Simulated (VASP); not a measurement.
# WSeS in VASP: single point with PBEsol+D4

Aim: the single point of WSeS with PBEsol+D4.

Everything below comes from runs of VASP 6.6.1. Logs are shortened: lines on timing, memory, paths and dates and some standing lists are left out, and cuts for length are marked.

## (1) The cell of the first run

The cell holds a slab with vacuum, 3 atoms: a = 3.189 Å, b = 3.189 Å, c = 24.540 Å, α = 90.00°, β = 90.00°, γ = 120.00°.

## (2) Single point, PBEsol+D4

INCAR

```
SYSTEM = WSeS
ALGO     = Normal         ! electronic algorithm
DIPOL    = 0.5 0.5 0.621
EDIFF    = 1E-6           ! SCF threshold, eV
ENCUT    = 400            ! plane-wave cutoff, eV
GGA      = PS             ! functional
GGA_COMPAT= .False.      
IDIPOL   = 3            
ISIF     = 2              ! what is computed and relaxed
ISMEAR   = 0              ! smearing method
IVDW     = 13             ! dispersion correction
LASPH    = .True.         ! aspherical terms in the spheres
LCHARG   = .True.         ! write CHGCAR
LDIPOL   = .True.       
LELF     = .True.         ! ELF
LREAL    = .False.        ! projectors in reciprocal space
LVACPOTAV= .True.       
LVHAR    = .True.       
LWAVE    = .False.        ! write WAVECAR
NBANDS   = 20             ! bands
NELM     = 120            ! most SCF steps
NELMDL   = -8           
PREC     = Accurate       ! precision mode
SIGMA    = 0.04           ! smearing width, eV
```

KPOINTS

```
k-points
0
Gamma
  12 12 1
  0 0 0
```

POSCAR

```
WSeS
1.0
    3.1894747019      0.0000000000      0.0000000000
   -1.5947373509      2.7621661166      0.0000000000
    0.0000000000      0.0000000000     24.5400000000
S W Se
1 1 1
Direct
    0.3333333333      0.6666666667      0.5561832388
    0.6666666667      0.3333333333      0.6188232368
    0.3333333333      0.6666666667      0.6884999337
```

Potentials or basis: VASP PAW PBE potentials, release 64 (S, W_sv, Se).

Started as:

```bash
$ cat potpaw_PBE.64/S/POTCAR potpaw_PBE.64/W_sv/POTCAR potpaw_PBE.64/Se/POTCAR > POTCAR
$ mpirun -np 1 vasp_std > vasp.out
```

OUTCAR:

```text
SYSTEM = WSeS
   EDIFF = 1E-6
   ENCUT = 400
   GGA = PS
   ISIF = 2
   ISMEAR = 0
   IVDW = 13
   LASPH = .True.
   LREAL = .False.
   NELM = 120
   NELMDL = -8
   PREC = Accurate

 ion  position               nearest neighbor table
   1  0.333  0.667  0.556-   2 2.40   2 2.40   2 2.40
   2  0.667  0.333  0.619-   1 2.40   1 2.40   1 2.40   3 2.51   3 2.51   3 2.51
   3  0.333  0.667  0.688-   2 2.51   2 2.51   2 2.51

  LATTYP: Found a hexagonal cell.
 ALAT       =     3.1894747019
 C/A-ratio  =     7.6940569509

  Lattice vectors:

 A1 = (   3.1894747019,   0.0000000000,   0.0000000000)
 A2 = (  -1.5947373509,   2.7621661166,   0.0000000000)
 A3 = (   0.0000000000,   0.0000000000,  24.5400000000)

Analysis of symmetry for initial positions (statically):
=====================================================================
 Subroutine PRICEL returns:
 Original cell was already a primitive cell.

 Routine SETGRP: Setting up the symmetry group for a
 hexagonal supercell.

 Subroutine GETGRP returns: Found  6 space group operations
 (whereof  6 operations were pure point group operations)
 out of a pool of 24 trial point group operations.

The static configuration has the point symmetry C_3v.

Analysis of symmetry for dynamics (positions and initial velocities):
=====================================================================
 Subroutine PRICEL returns:
 Original cell was already a primitive cell.

 Routine SETGRP: Setting up the symmetry group for a
 hexagonal supercell.

 Subroutine GETGRP returns: Found  6 space group operations
 (whereof  6 operations were pure point group operations)
 out of a pool of 24 trial point group operations.

The dynamic configuration has the point symmetry C_3v.

 Subroutine INISYM returns: Found  6 space group operations
 (whereof  6 operations are pure point group operations),
 and found     1 'primitive' translations

----------------------------------------------------------------------------------------

                                     Primitive cell

  volume of cell :     216.1939

  direct lattice vectors                    reciprocal lattice vectors
     3.189474702  0.000000000  0.000000000     0.313531253  0.181017353  0.000000000
    -1.594737351  2.762166117  0.000000000     0.000000000  0.362034707  0.000000000
     0.000000000  0.000000000 24.540000000     0.000000000  0.000000000  0.040749796

  length of vectors
     3.189474702  3.189474702 24.540000000     0.362034707  0.362034707  0.040749796

[... 81 lines left out ...]
   NFREE  =      0    steps in history (QN), initial steepest desc. (CG)
   ISIF   =      2    stress and relaxation
   ISYM   =      2    0-nonsym 1-usesym 2-fastsym
   POTIM  = 0.5000    time-step for ionic-motion
   TEBEG  =    0.0;   TEEND  =   0.0 temperature during run
   PSTRESS=    0.0 pullay stress
   NELECT =      26.0000    total number of electrons
   NUPDOWN=      -1.0000    fix difference up-down
   EMIN   =  10.00;   EMAX   =-10.00  energy-range for DOS
   EFERMI =   0.00;   METHOD = LEGACY
   ISMEAR =     0;   SIGMA  =   0.04  broadening in eV -4-tet -1-fermi 0-gaus
   EFERMI_NEDOS =   21; number of points for ismear=-14 and -15
   IALGO  =     38    algorithm
   IMIX   =      4    mixing-type and parameters
     AMIX     =   0.40;   BMIX     =  1.00
     AMIX_MAG =   1.60;   BMIX_MAG =  1.00
  volume/ion in A,a.u.               =      72.06       486.32
  Fermi-wavevector in a.u.,A,eV,Ry     =   0.808075  1.527040  8.884394  0.652985
  Thomas-Fermi vector in A             =   1.916812
   LORBIT       =      0    0 simple, 1 ext, 2 COOP (PROOUT), +10 PAW based schemes
   GGA     = PS    functional components
   LHFCALC =     F    Hartree Fock is set to
   AEXX    =    0.0000 exact exchange contribution
   IVDW    =    13    specifies the selected vdW correction
   LEPSILON=     F    determine dielectric tensor
   LRPA    =     F    only Hartree local field effects (RPA)
 non-spin polarized calculation
 Gauss-broadening in eV      SIGMA  =   0.04
  energy-cutoff  :      400.00
  volume of cell :      216.19
 maximum number of plane-waves:      3955
 NGX is ok and might be reduce to    24
   NGX = 11   NGY = 11   NGZ = 81

 dipolmoment           0.000000      0.000000      0.000017 electrons x Angstroem

 number of electron      26.0000003 magnetization

 dipolmoment           0.000000      0.000000     -0.033212 electrons x Angstroem

 Free energy of the ion-electron system (eV)
  ---------------------------------------------------
  ext. energy  EPLUGINS =         0.00000000
  ---------------------------------------------------
  free energy    TOTEN  =       -24.20893721 eV

  energy without entropy =      -24.20893721  energy(sigma->0) =      -24.20893721

 E-fermi :  -2.0477     XC(G=0):  -3.2679

 val. band max:       -2.3606904550   @ k =   0.3333   0.3333   0.0000
 cond. band min:      -0.5520557099   @ k =   0.1667   0.1667   0.0000
 fundamental gap:      1.8086347451
 Fermi energy:        -2.0476747720

 k-point     1 :       0.0000    0.0000    0.0000
  band No.  band energies     occupation
      1     -76.2299      2.00000
      2     -40.5185      2.00000
      3     -40.3244      2.00000
      4     -40.3244      2.00000
      5     -17.3473      2.00000
      6     -15.7679      2.00000
[... 426 lines left out ...]
     19       4.5923      0.00000
     20       6.8177      0.00000

------------------------ aborting loop because EDIFF is reached ----------------------------------------

  DFT-D4 for vdW energy calculation

  Edisp (eV):   -0.55543

  FORCE on cell =-STRESS in cart. coord.  units (eV):
  Direction    XX          YY          ZZ          XY          YZ          ZX
  --------------------------------------------------------------------------------------
  -------------------------------------------------------------------------------------
  Total       0.10120     0.10120     0.15806     0.00000     0.00000    -0.00000
  in kB       0.74994     0.74994     1.17136     0.00000     0.00000    -0.00000
  external pressure =        0.89 kB  Pullay stress =        0.00 kB

 VOLUME and BASIS-vectors are now :
 -----------------------------------------------------------------------------
  energy-cutoff  :      400.00
  volume of cell :      216.19
      direct lattice vectors                 reciprocal lattice vectors
     3.189474702  0.000000000  0.000000000     0.313531253  0.181017353  0.000000000
    -1.594737351  2.762166117  0.000000000     0.000000000  0.362034707  0.000000000
     0.000000000  0.000000000 24.540000000     0.000000000  0.000000000  0.040749796

 POSITION                                       TOTAL-FORCE (eV/Angst)
 -----------------------------------------------------------------------------------
     -0.00000      1.84144     13.64874         0.000000      0.000000     -0.032093
      1.59474      0.92072     15.18592        -0.000000      0.000000     -0.043118
     -0.00000      1.84144     16.89579         0.000000     -0.000000      0.075212
 -----------------------------------------------------------------------------------
    total drift:                                0.000000      0.000000      0.000199

  FREE ENERGIE OF THE ION-ELECTRON SYSTEM (eV)
  ---------------------------------------------------
  free  energy   TOTEN  =       -24.7643674977 eV

  energy  without entropy=      -24.7643674977  energy(sigma->0) =      -24.76436750

 vacuum level on the upper side and lower side of the slab         2.727         3.410
```

OSZICAR:

```text
N       E                     dE             d eps       ncg     rms          rms(c)
DAV:   1     0.161053052460E+03    0.16105E+03   -0.12148E+04   912   0.835E+02
DAV:   2    -0.112663732560E+02   -0.17232E+03   -0.16843E+03  1032   0.217E+02
DAV:   3    -0.251502479728E+02   -0.13884E+02   -0.13817E+02  1052   0.610E+01
[... 19 lines left out ...]
DAV:  23    -0.242089266493E+02   -0.85782E-05   -0.18735E-07   756   0.237E-03    0.935E-04
DAV:  24    -0.242089335671E+02   -0.69178E-05   -0.14668E-07   692   0.108E-03    0.635E-04
DAV:  25    -0.242089358119E+02   -0.22448E-05   -0.40801E-08   684   0.587E-04    0.167E-04
DAV:  26    -0.242089370696E+02   -0.12577E-05   -0.40166E-08   632   0.446E-04    0.116E-04
DAV:  27    -0.242089372078E+02   -0.13821E-06   -0.21715E-09   564   0.162E-04
   1 F= -.24764367E+02 E0= -.24764367E+02  d E =-.796829E-30
```

stdout:

```text
POSCAR found type information on POSCAR S W Se
 POSCAR found :  3 types and       3 ions
 scaLAPACK will be used
 -----------------------------------------------------------------------------
|                                                                             |
[... 23 lines left out ...]
|     field-free region was found. Please increase the size of  your cell     |
|     in the dimension of the dipole correction to obtain accurate            |
|     workfunction values.                                                    |
|                                                                             |
 -----------------------------------------------------------------------------
```

Wall time 2.9 min (1 thread of Intel Xeon (Emerald Rapids), shared host); peak memory 0.32 GiB.

Results:

```yaml
Free_energy: -24.7644 eV
Largest_force: 0.075 eV/Å
Band_gap_on_the_k_mesh: 1.81 eV (least direct gap 1.90 eV)
Dispersion_energy_per_atom: -0.185 eV
```

Forces in eV/Å, atoms in the order of the input:
```
S    0.000  0.000 -0.032
W    0.000  0.000 -0.043
Se   0.000  0.000  0.075
```

Caveat: the PAW data sets were made with another functional, which shifts forces and pressure a little; spin-orbit coupling is left out, which moves the levels of the heavy elements.
